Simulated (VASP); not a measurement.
Write the native input for VASP 6.6.1 that does the following.

| Property | Result |
| --- | --- |
| Task | relaxation of cell and atoms |
| Functional | r2SCAN |
| Potentials or basis | VASP PAW PBE potentials, release 64 (Au) |
| Cutoff | 550 eV |
| k mesh | 9 × 9 × 9 |
| Occupations | fermi-dirac, width 0.1 eV |
| Spin | no spin polarisation |
| Target pressure | 60 GPa |
| Dipole correction | no |
| Further INCAR settings | ALGO = Normal; EDIFF = 1e-07; IBRION = 2; EDIFFG = -0.03; NSW = 50; ISIF = 3 |

The system is Au.

```xyz
1
Lattice="-1.6573 1.6573 1.6573 1.6573 -1.6573 1.6573 1.6573 1.6573 -1.6573" Properties=species:S:1:pos:R:3 pbc="T T T"
Au    0.0000    0.0000    0.0000
```

This isn't the form of Au at room conditions, which is fcc.

One way to write it, as run:

POSCAR

```
Au
1.0
   -1.6572690000      1.6572690000      1.6572690000
    1.6572690000     -1.6572690000      1.6572690000
    1.6572690000      1.6572690000     -1.6572690000
Au
1
Direct
    0.0000000000      0.0000000000      0.0000000000
```

INCAR.step1

```
SYSTEM = Au
ALGO = Normal
EDIFF = 1E-5
EDIFFG = -0.005
ENCUT = 550
GGA = PE
GGA_COMPAT = .FALSE.
IBRION = 2
ISIF = 3
ISMEAR = -1
LASPH = .TRUE.
LCHARG = .FALSE.
LREAL = .FALSE.
LWAVE = .TRUE.
NELM = 120
NELMIN = 4
NSW = 100
PREC = Accurate
SIGMA = 0.1
```

INCAR.step2

```
SYSTEM = Au
ALGO = Normal
EDIFF = 1E-7
EDIFFG = -0.03
ENCUT = 550
GGA_COMPAT = .FALSE.
IBRION = 2
ISIF = 3
ISMEAR = -1
ISTART = 1
LASPH = .TRUE.
LCHARG = .FALSE.
LMIXTAU = .TRUE.
LREAL = .FALSE.
LWAVE = .FALSE.
METAGGA = R2SCAN
NELM = 120
NELMIN = 4
NSW = 50
PREC = Accurate
PSTRESS = 600.0
SIGMA = 0.1
```

KPOINTS

```
k-points
0
G
  9 9 9
  0 0 0
```

Potentials or basis: VASP PAW PBE potentials, release 64 (Au).

The run is started by

```bash
$ cat potpaw_PBE.64/Au/POTCAR > POTCAR
$ cp INCAR.step1 INCAR
$ mpirun -np 1 vasp_std > vasp.out
$ cp INCAR.step2 INCAR
$ mpirun -np 1 vasp_std > vasp.out
```

Results of the run:

The relaxed volume is 14.29 Å³/atom, the relaxed cell is a = 2.648 Å, b = 2.648 Å, c = 2.648 Å, α = 109.47°, β = 109.47°, γ = 109.47° and the space group after relaxing (to 0.1 Å) is Im-3m (No. 229). The energy change on relaxing (the run minimises the enthalpy) is +496.8 meV/atom, the ionic steps are 7 and the pressure after relaxing is 59.7 GPa. The band gap on the k mesh is zero (an odd number of electrons rules out a gap without spin polarisation).

Caveat: the cell is relaxed towards a set pressure, so the run minimises the enthalpy, not the energy; the volume moved by over 15 % at a fixed basis, so the end points are rough; the PAW data sets were made with another functional, which shifts forces and pressure a little; spin-orbit coupling is left out, which moves the levels of the heavy elements.

Wall time 2.7 min on 1 thread of Intel Xeon 8481C (shared host), peak memory 0.18 GiB.
